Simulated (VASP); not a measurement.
# C (P3_121) in VASP: single point with r2SCAN

Aim: the single point of C with r2SCAN.

Program: VASP 6.6.1. These are calculated values, not measurements. Logs are shortened: lines on timing, memory, paths and dates and some standing lists are left out, and cuts for length are marked.

## Step 1: The cell of the first run

The structure is trigonal, space group P3_121 (No. 152). Conventional cell: a = 3.239 Å, b = 3.239 Å, c = 3.675 Å, α = 90.00°, β = 90.00°, γ = 120.00°. Within 2.3 Å of C (site symmetry 2) lie 2 C at 1.76 Å.

## Step 2: Single point, r2SCAN

File POSCAR:

```
C
1.0
    3.2387990700      0.0000000000      0.0000000000
   -1.6193995351      2.8048822724      0.0000000000
    0.0000000000      0.0000000000      3.6745259633
C
3
Direct
    0.2254000000      0.0000000000      0.3333333333
    0.0000000000      0.2254000000      0.6666666667
    0.7746000000      0.7746000000      0.0000000000
```

File INCAR.step1:

```
PREC = Accurate
ENCUT = 660
ISMEAR = 0
SIGMA = 0.1
LREAL = F
LASPH = T
NELM = 120
NBANDS = 13
GGA = PE
ALGO = Normal
EDIFF = 1E-5
LWAVE = T
LCHARG = F
GGA_COMPAT = F
```

File INCAR.step2:

```
PREC = Accurate
ENCUT = 660
EDIFF = 1E-6
ISMEAR = 0
SIGMA = 0.1
LREAL = F
LASPH = T
NELM = 120
ALGO = Normal
ISIF = 2
LWAVE = F
LCHARG = F
METAGGA = R2SCAN
LMIXTAU = T
NBANDS = 13
ISTART = 1
GGA_COMPAT = F
```

File KPOINTS:

```
regular mesh
0
Gamma
  6 6 6
```

Potentials or basis: VASP PAW PBE potentials, release 64 (C).

Started as:

```
cat potpaw_PBE.64/C/POTCAR > POTCAR
cp INCAR.step1 INCAR
mpirun -np 1 vasp_std > vasp.out
cp INCAR.step2 INCAR
mpirun -np 1 vasp_std > vasp.out
```

OUTCAR:

```text
PREC = Accurate
   ENCUT = 660
   EDIFF = 1E-6
   ISMEAR = 0
   LREAL = F
   LASPH = T
   NELM = 120
   ISIF = 2
   METAGGA = R2SCAN
   ISTART = 1

 ion  position               nearest neighbor table
   1  0.225  0.000  0.333-   3 1.76   2 1.76
   2  0.000  0.225  0.667-   3 1.76   1 1.76
   3  0.775  0.775  0.000-   1 1.76   2 1.76

  LATTYP: Found a hexagonal cell.
 ALAT       =     3.2387990700
 C/A-ratio  =     1.1345334749

  Lattice vectors:

 A1 = (   3.2387990700,   0.0000000000,   0.0000000000)
 A2 = (  -1.6193995351,   2.8048822724,   0.0000000000)
 A3 = (   0.0000000000,   0.0000000000,   3.6745259633)

Analysis of symmetry for initial positions (statically):
=====================================================================
 Subroutine PRICEL returns:
 Original cell was already a primitive cell.

 Routine SETGRP: Setting up the symmetry group for a
 hexagonal supercell.

 Subroutine GETGRP returns: Found  6 space group operations
 (whereof  2 operations were pure point group operations)
 out of a pool of 24 trial point group operations.

The static configuration has the point symmetry C_2 .
 The point group associated with its full space group is D_3 .

Analysis of symmetry for dynamics (positions and initial velocities):
=====================================================================
 Subroutine PRICEL returns:
 Original cell was already a primitive cell.

 Routine SETGRP: Setting up the symmetry group for a
 hexagonal supercell.

 Subroutine GETGRP returns: Found  6 space group operations
 (whereof  2 operations were pure point group operations)
 out of a pool of 24 trial point group operations.

The dynamic configuration has the point symmetry C_2 .
 The point group associated with its full space group is D_3 .

 Subroutine INISYM returns: Found  6 space group operations
 (whereof  2 operations are pure point group operations),
 and found     1 'primitive' translations

----------------------------------------------------------------------------------------

                                     Primitive cell

  volume of cell :      33.3810

  direct lattice vectors                    reciprocal lattice vectors
     3.238799070  0.000000000  0.000000000     0.308756418  0.178260601  0.000000000
    -1.619399535  2.804882272  0.000000000     0.000000000  0.356521202  0.000000000
     0.000000000  0.000000000  3.674525963     0.000000000  0.000000000  0.272143947

  length of vectors
     3.238799070  3.238799070  3.674525963     0.356521202  0.356521202  0.272143947

  position of ions in fractional coordinates (direct lattice)
     0.225400000  0.000000000  0.333333333
     1.000000000  0.225400000  0.666666667
     0.774600000  0.774600000  0.000000000

  ion indices of the primitive-cell ions
   primitive index   ion index
                 1           1
                 2           2
                 3           3

----------------------------------------------------------------------------------------

 KPOINTS: regular mesh

Automatic generation of k-mesh.
 Grid dimensions read from file:
 generate k-points for:    6    6    6

 Generating k-lattice:

  Cartesian coordinates                     Fractional coordinates (reciprocal lattice)
     0.051459403  0.029710100  0.000000000     0.166666667 -0.000000000  0.000000000
     0.000000000  0.059420200  0.000000000     0.000000000  0.166666667  0.000000000
     0.000000000  0.000000000  0.045357325     0.000000000  0.000000000  0.166666667

  Length of vectors
     0.059420200  0.059420200  0.045357325

  Shift w.r.t. Gamma in fractional coordinates (k-lattice)
     0.000000000  0.000000000  0.000000000

 Subroutine IBZKPT returns following result:
 ===========================================

 Found     34 irreducible k-points:

 Following reciprocal coordinates:
            Coordinates               Weight
  0.000000  0.000000  0.000000      1.000000
  0.166667  0.000000  0.000000      6.000000
  0.333333  0.000000  0.000000      6.000000
  0.500000  0.000000  0.000000      3.000000
  0.166667  0.166667  0.000000      6.000000
  0.333333  0.166667  0.000000     12.000000
[... 16 lines left out ...]
  0.500000  0.000000  0.333333      6.000000
  0.166667  0.166667  0.333333     12.000000
 [... further k-points ...]
   k-points           NKPTS =     34   k-points in BZ     NKDIM =     34   number of bands    NBANDS=     13
   number of dos      NEDOS =    301   number of ions     NIONS =      3
   total plane-waves  NPLWV =  25088
   dimension x,y,z NGX =    28 NGY =   28 NGZ =   32
   dimension x,y,z NGXF=    56 NGYF=   56 NGZF=   64
   ions per type =               3
   NGX,Y,Z   is equivalent  to a cutoff of  14.37, 14.37, 14.48 a.u.
   NGXF,Y,Z  is equivalent  to a cutoff of  28.74, 28.74, 28.96 a.u.
 SYSTEM =  unknown system
   PREC   = accura    normal or accurate (medium, high low for compatibility)
   ISTART =      1    job   : 0-new  1-cont  2-samecut
   ICHARG =      0    charge: 1-file 2-atom 10-const
   ISPIN  =      1    spin polarized calculation?
   LNONCOLLINEAR =      F non collinear calculations
   LSORBIT =      F    spin-orbit coupling
   LASPH  =      T    aspherical Exc in radial PAW
   ENCUT  =  660.0 eV  48.51 Ry    6.96 a.u.   6.78  6.78  7.70*2*pi/ulx,y,z
   NELM   =    120;   NELMIN=  2; NELMDL=  0     # of ELM steps
   EDIFF  = 0.1E-05   stopping-criterion for ELM
   LREAL  =      F    real-space projection
   EDIFFG = 0.1E-04   stopping-criterion for IOM
   NSW    =      0    number of steps for IOM
   IBRION =     -1    ionic relax: 0-MD 1-quasi-New 2-CG
   NFREE  =      0    steps in history (QN), initial steepest desc. (CG)
   ISIF   =      2    stress and relaxation
   ISYM   =      2    0-nonsym 1-usesym 2-fastsym
   POTIM  = 0.5000    time-step for ionic-motion
   TEBEG  =    0.0;   TEEND  =   0.0 temperature during run
   PSTRESS=    0.0 pullay stress
   NELECT =      12.0000    total number of electrons
   NUPDOWN=      -1.0000    fix difference up-down
   EMIN   =  10.00;   EMAX   =-10.00  energy-range for DOS
   EFERMI =   0.00;   METHOD = LEGACY
   ISMEAR =     0;   SIGMA  =   0.10  broadening in eV -4-tet -1-fermi 0-gaus
   EFERMI_NEDOS =   21; number of points for ismear=-14 and -15
   IALGO  =     38    algorithm
   IMIX   =      4    mixing-type and parameters
     AMIX     =   0.40;   BMIX     =  1.00
     AMIX_MAG =   1.60;   BMIX_MAG =  1.00
  volume/ion in A,a.u.               =      11.13        75.09
  Fermi-wavevector in a.u.,A,eV,Ry     =   1.164042  2.199720 18.435805  1.354993
  Thomas-Fermi vector in A             =   2.300585
   LORBIT       =      0    0 simple, 1 ext, 2 COOP (PROOUT), +10 PAW based schemes
   METAGGA = R2SCAN    functional components
   LHFCALC =     F    Hartree Fock is set to
   AEXX    =    0.0000 exact exchange contribution
   IVDW    =     0    specifies the selected vdW correction
   LEPSILON=     F    determine dielectric tensor
   LRPA    =     F    only Hartree local field effects (RPA)
 non-spin polarized calculation
 Gauss-broadening in eV      SIGMA  =   0.10
  energy-cutoff  :      660.00
  volume of cell :       33.38
 maximum number of plane-waves:      1308
 NGX is ok and might be reduce to    28

 number of electron      12.0000000 magnetization

 Free energy of the ion-electron system (eV)
  ---------------------------------------------------
  ext. energy  EPLUGINS =         0.00000000
  ---------------------------------------------------
  free energy    TOTEN  =       -19.02579012 eV

  energy without entropy =      -19.02291315  energy(sigma->0) =      -19.02435163

 E-fermi :   2.5612     XC(G=0): -10.9890

 val. band max:        2.4945082400   @ k =   0.0000   0.0000   0.0000
 cond. band min:       2.5912081965   @ k =   0.5000   0.0000   0.0000
 fundamental gap:      0.0966999565
 Fermi energy:         2.5611576792

 k-point     1 :       0.0000    0.0000    0.0000
  band No.  band energies     occupation
      1     -13.5514      2.00000
      2      -5.3571      2.00000
      3      -5.3571      2.00000
      4       0.3933      2.00000
      5       2.4945      1.65410
      6       2.4945      1.65410
      7       2.9947      0.00000
      8       2.9947      0.00000
      9       5.5443      0.00000
     10       9.8142      0.00000
     11      10.6639      0.00000
     12      10.6639      0.00000
     13      17.1169      0.00000

 k-point     2 :       0.1667    0.0000    0.0000
  band No.  band energies     occupation
      1     -13.2194      2.00000
      2      -5.4871      2.00000
      3      -5.1750      2.00000
      4      -0.8395      2.00000
      5       1.4095      2.00000
      6       1.4885      2.00000
      7       3.8504      0.00000
      8       4.2427      0.00000
      9       5.3058      0.00000
     10      10.1297      0.00000
     11      10.5490      0.00000
     12      10.7426      0.00000
     13      16.4640      0.00000

 k-point     3 :       0.3333    0.0000    0.0000
  band No.  band energies     occupation
      1     -12.3707      2.00000
      2      -6.3541      2.00000
      3      -4.7726      2.00000
      4      -1.8205      2.00000
      5       0.3645      2.00000
      6       0.8022      2.00000
      7       3.5315      0.00000
      8       4.3143      0.00000
      9       5.1827      0.00000
     10      10.4462      0.00000
     11      10.4859      0.00000
     12      11.8543      0.00000
     13      15.2019      0.00000

 k-point     4 :       0.5000    0.0000    0.0000
  band No.  band energies     occupation
      1     -11.7629      2.00000
      2      -7.1772      2.00000
      3      -4.5471      2.00000
      4      -1.8361      2.00000
      5      -0.1000      2.00000
      6       0.8018      2.00000
      7       2.5912      0.67085
      8       4.2184      0.00000
      9       5.2544      0.00000
     10      10.4044      0.00000
     11      10.6118      0.00000
     12      12.6082      0.00000
     13      14.6260      0.00000

 k-point     5 :       0.1667    0.1667    0.0000
  band No.  band energies     occupation
      1     -12.6205      2.00000
      2      -5.8848      2.00000
      3      -5.0345      2.00000
      4      -1.5606      2.00000
      5      -0.4484      2.00000
      6       2.2413      1.99999
      7       3.5550      0.00000
      8       4.5971      0.00000
      9       4.6429      0.00000
     10      10.4588      0.00000
     11      10.9266      0.00000
     12      11.1348      0.00000
     13      16.1736      0.00000
[... 257 lines left out ...]
 k-point    22 :       0.0000    0.3333    0.3333
  band No.  band energies     occupation
      1     -11.4098      2.00000
      2      -8.7770      2.00000
      3      -3.8539      2.00000
      4      -1.5570      2.00000
      5      -0.3035      2.00000
      6       1.1127      2.00000
      7       3.7319      0.00000
      8       4.1499      0.00000
      9       6.7676      0.00000
     10       9.9328      0.00000
     11      10.5917      0.00000
     12      11.0660      0.00000
     13      15.8925      0.00000

 k-point    23 :       0.5000    0.0000    0.3333
  band No.  band energies     occupation
      1     -10.8442      2.00000
      2      -8.4145      2.00000
      3      -4.9918      2.00000
      4      -2.2686      2.00000
      5      -0.3835      2.00000
      6       0.8567      2.00000
      7       3.5331      0.00000
      8       4.1289      0.00000
      9       6.5803      0.00000
     10      10.1826      0.00000
     11      11.1349      0.00000
     12      11.6448      0.00000
     13      15.9666      0.00000

 k-point    24 :       0.1667    0.1667    0.3333
  band No.  band energies     occupation
      1     -11.6512      2.00000
      2      -8.9205      2.00000
      3      -3.3605      2.00000
      4      -1.1184      2.00000
      5      -0.2796      2.00000
      6       1.3323      2.00000
      7       3.4820      0.00000
      8       4.6315      0.00000
      9       6.0722      0.00000
     10       9.9952      0.00000
     11      10.6061      0.00000
     12      11.0874      0.00000
     13      16.3227      0.00000

 [... further k-points ...]

------------------------ aborting loop because EDIFF is reached ----------------------------------------

  FORCE on cell =-STRESS in cart. coord.  units (eV):
  Direction    XX          YY          ZZ          XY          YZ          ZX
  --------------------------------------------------------------------------------------
  -------------------------------------------------------------------------------------
  Total       -6.7964838     -6.7964838    -14.9694144      0.0000000      0.0000000      0.0000000
  in kB     -326.2082215   -326.2082215   -718.4812348      0.0000000      0.0000000      0.0000000
  external PRESSURE =    -456.9658926 kB  Pullay stress =       0.0000000 kB

 VOLUME and BASIS-vectors are now :
 -----------------------------------------------------------------------------
  energy-cutoff  :      660.00
  volume of cell :       33.38
      direct lattice vectors                 reciprocal lattice vectors
     3.238799070  0.000000000  0.000000000     0.308756418  0.178260601  0.000000000
    -1.619399535  2.804882272  0.000000000     0.000000000  0.356521202  0.000000000
     0.000000000  0.000000000  3.674525963     0.000000000  0.000000000  0.272143947

 POSITION                                       TOTAL-FORCE (eV/Angst)
 -----------------------------------------------------------------------------------
      0.73003      0.00000      1.22484        -3.826405      0.000000      0.000000
     -0.36501      0.63222      2.44968         1.913203     -3.313764     -0.000000
      1.25439      2.17266      0.00000         1.913203      3.313764     -0.000000
 -----------------------------------------------------------------------------------
    total drift:                               -0.000003     -0.000005      0.000000

  FREE ENERGIE OF THE ION-ELECTRON SYSTEM (eV)
  ---------------------------------------------------
  free  energy   TOTEN  =       -19.0257901183 eV

  energy  without entropy=      -19.0229131497  energy(sigma->0) =      -19.02435163
```

Wall time 77 s (1 thread of Intel Xeon 8481C, shared host); peak memory 0.17 GiB.

Results:

```yaml
Free_energy: -19.0258 eV
Pressure: -45.7 GPa
Largest_force: 3.826 eV/Å
Band_gap_on_the_k_mesh: zero (bands 6 and 7 overlap by 0.51 eV)
```

Forces in eV/Å, atoms in the order of the input:
```
C   -3.826  0.000  0.000
C    1.913 -3.314  0.000
C    1.913  3.314  0.000
```

Caveat: the k points lie up to 0.37 Å⁻¹ apart, too coarse for converged energies and pressures of a metal; the PAW data sets were made with another functional, which shifts forces and pressure a little.

The gap in the log of VASP goes by the Fermi energy; the results here count the filled bands.